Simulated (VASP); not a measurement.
Crystal: AgI.

```
I Ag
1.0
     0.00000    3.23650    3.23650
     3.23650    0.00000    3.23650
     3.23650    3.23650    0.00000
I Ag
1 1
Cartesian
  4.8548 4.8548 4.8548
  0.0000 0.0000 0.0000
```

Program: VASP 6.6.1. Alike in all runs: task single point; no spin polarisation; cell as given; k mesh 7 × 7 × 7; cutoff (eV) 500; smearing fermi-dirac 0.05 eV.

**Question.** Order these runs on this cell by their pressure, lowest first.
A. level PBEsol; potentials or basis VASP PAW PBE potentials, release 64 (I, Ag)
B. level PBE; potentials or basis VASP PAW PBE potentials, release 64 (I, Ag)
C. level LDA; potentials or basis VASP PAW LDA potentials, release 64 (I, Ag)

**Answer.** C (-2.1 GPa), A (-0.4 GPa), B (2.2 GPa).

Caveats: the PAW data sets were made with another functional, which shifts forces and pressure a little (some runs).

Run times: 3 timed runs behind this (inputs of 2 atoms) needed 21 to 44 s of wall time each, on one MPI rank of various AMD EPYC and Intel Xeon processors. The hosts were shared, so the times are rough.
